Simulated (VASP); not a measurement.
# KPdO3 (Pm-3m) in VASP: single point with LDA

Aim: the single point of KPdO3 with LDA.

All numbers are computed with VASP 6.6.1; they aren't measurements. Logs are shortened: lines on timing, memory, paths and dates and some standing lists are left out, and cuts for length are marked.

**1. The cell of the first run**

Symmetry: Pm-3m, No. 221, cubic system. Conventional cell: a = 4.070 Å, b = 4.070 Å, c = 4.070 Å, α = 90.00°, β = 90.00°, γ = 90.00°. Within 3.8 Å of K (site symmetry m-3m) lie 12 O at 2.88 Å and 8 Pd at 3.52 Å. Pd (site symmetry m-3m) has 6 O at 2.04 Å within 2.7 Å. O (site symmetry 4/mmm) has 2 Pd at 2.04 Å within 2.7 Å.

**2. Single point, LDA**

INCAR reads:

```
SYSTEM = KPdO3
PREC = Accurate
ENCUT = 600
EDIFF = 1E-6
ISMEAR = -1
SIGMA = 0.05
LREAL = .FALSE.
LASPH = .TRUE.
NELM = 120
ALGO = Normal
ISIF = 2
LWAVE = .FALSE.
LCHARG = .FALSE.
NBANDS = 26
GGA_COMPAT = .FALSE.
```

KPOINTS reads:

```
Automatic mesh
0
G
  5 5 5
  0 0 0
```

POSCAR reads:

```
KPdO3
1.0
    4.0700760000      0.0000000000      0.0000000000
    0.0000000000      4.0700760000      0.0000000000
    0.0000000000      0.0000000000      4.0700760000
K Pd O
1 1 3
Direct
    0.0000000000      0.0000000000      0.0000000000
    0.5000000000      0.5000000000      0.5000000000
    0.5000000000      0.5000000000      0.0000000000
    0.5000000000      0.0000000000      0.5000000000
    0.0000000000      0.5000000000      0.5000000000
```

Potentials or basis: VASP PAW LDA potentials, release 64 (K_sv, Pd, O).

Run with:

```sh
cat potpaw_LDA.64/K_sv/POTCAR potpaw_LDA.64/Pd/POTCAR potpaw_LDA.64/O/POTCAR > POTCAR
mpirun -np 1 vasp_std > vasp.out
```

OUTCAR:

```text
SYSTEM = KPdO3
   PREC = Accurate
   ENCUT = 600
   EDIFF = 1E-6
   ISMEAR = -1
   LREAL = .FALSE.
   LASPH = .TRUE.
   NELM = 120
   ISIF = 2

 ion  position               nearest neighbor table
   1  0.000  0.000  0.000-   3 2.88   4 2.88   5 2.88   4 2.88   5 2.88   3 2.88   5 2.88   5 2.88
                             3 2.88   4 2.88   4 2.88   3 2.88   2 3.52   2 3.52   2 3.52   2 3.52
   2  0.500  0.500  0.500-   3 2.04   4 2.04   5 2.04   3 2.04   4 2.04   5 2.04   1 3.52   1 3.52
                             1 3.52   1 3.52   1 3.52   1 3.52   1 3.52   1 3.52
   3  0.500  0.500  0.000-   2 2.04   2 2.04   1 2.88   1 2.88   1 2.88   1 2.88
   4  0.500  0.000  0.500-   2 2.04   2 2.04   1 2.88   1 2.88   1 2.88   1 2.88
   5  0.000  0.500  0.500-   2 2.04   2 2.04   1 2.88   1 2.88   1 2.88   1 2.88

  LATTYP: Found a simple cubic cell.
 ALAT       =     4.0700760000

  Lattice vectors:

 A1 = (   4.0700760000,   0.0000000000,   0.0000000000)
 A2 = (   0.0000000000,   4.0700760000,   0.0000000000)
 A3 = (   0.0000000000,   0.0000000000,   4.0700760000)

Analysis of symmetry for initial positions (statically):
=====================================================================
 Subroutine PRICEL returns:
 Original cell was already a primitive cell.

 Routine SETGRP: Setting up the symmetry group for a
 simple cubic supercell.

 Subroutine GETGRP returns: Found 48 space group operations
 (whereof 48 operations were pure point group operations)
 out of a pool of 48 trial point group operations.

The static configuration has the point symmetry O_h .

Analysis of symmetry for dynamics (positions and initial velocities):
=====================================================================
 Subroutine PRICEL returns:
 Original cell was already a primitive cell.

 Routine SETGRP: Setting up the symmetry group for a
 simple cubic supercell.

 Subroutine GETGRP returns: Found 48 space group operations
 (whereof 48 operations were pure point group operations)
 out of a pool of 48 trial point group operations.

The dynamic configuration has the point symmetry O_h .

 Subroutine INISYM returns: Found 48 space group operations
 (whereof 48 operations are pure point group operations),
 and found     1 'primitive' translations

----------------------------------------------------------------------------------------

                                     Primitive cell
[... 81 lines left out ...]
   NELM   =    120;   NELMIN=  2; NELMDL= -5     # of ELM steps
   EDIFF  = 0.1E-05   stopping-criterion for ELM
   LREAL  =      F    real-space projection
   EDIFFG = 0.1E-04   stopping-criterion for IOM
   NSW    =      0    number of steps for IOM
   IBRION =     -1    ionic relax: 0-MD 1-quasi-New 2-CG
   NFREE  =      0    steps in history (QN), initial steepest desc. (CG)
   ISIF   =      2    stress and relaxation
   ISYM   =      2    0-nonsym 1-usesym 2-fastsym
   POTIM  = 0.5000    time-step for ionic-motion
   TEBEG  =    0.0;   TEEND  =   0.0 temperature during run
   PSTRESS=    0.0 pullay stress
   NELECT =      37.0000    total number of electrons
   NUPDOWN=      -1.0000    fix difference up-down
   EMIN   =  10.00;   EMAX   =-10.00  energy-range for DOS
   EFERMI =   0.00;   METHOD = LEGACY
   ISMEAR =    -1;   SIGMA  =   0.05  broadening in eV -4-tet -1-fermi 0-gaus
   EFERMI_NEDOS =   21; number of points for ismear=-14 and -15
   IALGO  =     38    algorithm
   IMIX   =      4    mixing-type and parameters
     AMIX     =   0.40;   BMIX     =  1.00
     AMIX_MAG =   1.60;   BMIX_MAG =  1.00
  volume/ion in A,a.u.               =      13.48        91.00
  Fermi-wavevector in a.u.,A,eV,Ry     =   1.340313  2.532824 24.442035  1.796439
  Thomas-Fermi vector in A             =   2.468636
   LORBIT       =      0    0 simple, 1 ext, 2 COOP (PROOUT), +10 PAW based schemes
   GGA     = CA    functional components
   LHFCALC =     F    Hartree Fock is set to
   AEXX    =    0.0000 exact exchange contribution
   IVDW    =     0    specifies the selected vdW correction
   LEPSILON=     F    determine dielectric tensor
   LRPA    =     F    only Hartree local field effects (RPA)
 non-spin polarized calculation
  energy-cutoff  :      600.00
  volume of cell :       67.42
 maximum number of plane-waves:      2301
 NGX is ok and might be reduce to    36

 number of electron      36.9999988 magnetization

 Free energy of the ion-electron system (eV)
  ---------------------------------------------------
  ext. energy  EPLUGINS =         0.00000000
  ---------------------------------------------------
  free energy    TOTEN  =       -27.02798307 eV

  energy without entropy =      -26.91429291  energy(sigma->0) =      -26.97113799

 E-fermi :   1.5244     XC(G=0): -11.0471

 val. band max:        1.5228392642   @ k =   0.4000   0.2000   0.0000
 cond. band min:       1.5304175815   @ k =   0.4000   0.4000   0.0000
 fundamental gap:      0.0075783173
 Fermi energy:         1.5243888805

 k-point     1 :       0.0000    0.0000    0.0000
  band No.  band energies     occupation
      1     -25.1389      2.00000
      2     -15.5637      2.00000
      3     -14.7294      2.00000
      4     -14.7294      2.00000
      5      -8.9104      2.00000
      6      -8.9104      2.00000
[... 279 lines left out ...]
     25      12.6006      0.00000
     26      13.2682      0.00000

------------------------ aborting loop because EDIFF is reached ----------------------------------------

  FORCE on cell =-STRESS in cart. coord.  units (eV):
  Direction    XX          YY          ZZ          XY          YZ          ZX
  --------------------------------------------------------------------------------------
  -------------------------------------------------------------------------------------
  Total       -5.2943934     -5.2943934     -5.2943934     -0.0000000     -0.0000000     -0.0000000
  in kB     -125.8111806   -125.8111806   -125.8111806     -0.0000000     -0.0000000     -0.0000000
  external PRESSURE =    -125.8111806 kB  Pullay stress =       0.0000000 kB

 VOLUME and BASIS-vectors are now :
 -----------------------------------------------------------------------------
  energy-cutoff  :      600.00
  volume of cell :       67.42
      direct lattice vectors                 reciprocal lattice vectors
     4.070076000  0.000000000  0.000000000     0.245695658  0.000000000  0.000000000
     0.000000000  4.070076000  0.000000000     0.000000000  0.245695658  0.000000000
     0.000000000  0.000000000  4.070076000     0.000000000  0.000000000  0.245695658

 POSITION                                       TOTAL-FORCE (eV/Angst)
 -----------------------------------------------------------------------------------
      0.00000      0.00000      0.00000         0.000000      0.000000      0.000000
      2.03504      2.03504      2.03504         0.000000      0.000000      0.000000
      2.03504      2.03504      0.00000         0.000000      0.000000      0.000000
      2.03504      0.00000      2.03504         0.000000      0.000000      0.000000
      0.00000      2.03504      2.03504         0.000000      0.000000      0.000000
 -----------------------------------------------------------------------------------
    total drift:                                0.000000      0.000000      0.000000

  FREE ENERGIE OF THE ION-ELECTRON SYSTEM (eV)
  ---------------------------------------------------
  free  energy   TOTEN  =       -27.0279830726 eV

  energy  without entropy=      -26.9142929115  energy(sigma->0) =      -26.97113799
```

OSZICAR:

```text
N       E                     dE             d eps       ncg     rms          rms(c)
DAV:   1     0.303031210956E+03    0.30303E+03   -0.20983E+04   520   0.155E+03
DAV:   2    -0.140918368255E+02   -0.31712E+03   -0.30302E+03   586   0.379E+02
DAV:   3    -0.364855074904E+02   -0.22394E+02   -0.22068E+02   688   0.960E+01
DAV:   4    -0.371147567642E+02   -0.62925E+00   -0.62849E+00   810   0.148E+01
DAV:   5    -0.371211450720E+02   -0.63883E-02   -0.63850E-02   680   0.128E+00    0.284E+01
DAV:   6    -0.361147100944E+02    0.10064E+01   -0.54953E+01   568   0.646E+01    0.479E+01
DAV:   7    -0.272967582779E+02    0.88180E+01   -0.16721E+01   580   0.368E+01    0.936E+00
DAV:   8    -0.271978844694E+02    0.98874E-01   -0.36048E+00   620   0.134E+01    0.413E+00
DAV:   9    -0.271456429276E+02    0.52242E-01   -0.11856E+00   570   0.101E+01    0.409E+00
DAV:  10    -0.270321029419E+02    0.11354E+00   -0.28902E-01   588   0.541E+00    0.752E-01
DAV:  11    -0.270322150215E+02   -0.11208E-03   -0.17579E-02   748   0.731E-01    0.600E-01
DAV:  12    -0.270281059478E+02    0.41091E-02   -0.88989E-03   598   0.102E+00    0.116E-01
DAV:  13    -0.270279843227E+02    0.12163E-03   -0.79225E-04   614   0.245E-01    0.433E-02
DAV:  14    -0.270279838384E+02    0.48431E-06   -0.85966E-05   676   0.615E-02    0.219E-02
DAV:  15    -0.270279830726E+02    0.76579E-06   -0.42639E-06   656   0.157E-02
   1 F= -.27027983E+02 E0= -.26971138E+02  d E =-.113690E+00
```

stdout:

```text
POSCAR found type information on POSCAR K PdO
 POSCAR found :  3 types and       5 ions
 scaLAPACK will be used
 LDA part: xc-table for (Slater(with rela. corr.)+CA(PZ))
 , standard interpolation
 POSCAR, INCAR and KPOINTS ok, starting setup
 FFT: planning ... GRIDC
 FFT: planning ... GRID_SOFT
 FFT: planning ... GRID
 WAVECAR not read
 entering main loop
```

Wall time 27 s (1 thread of Intel Xeon 8259CL, shared host); peak memory 0.18 GiB.

Results:

- Free energy: -27.0280 eV
- Pressure: -12.6 GPa
- Band gap on the k mesh: zero (an odd number of electrons rules out a gap without spin polarisation)

Caveat: the cell stands under tension; an odd number of electrons without spin polarisation forces a metal; a magnetic or distorted state may lie lower.
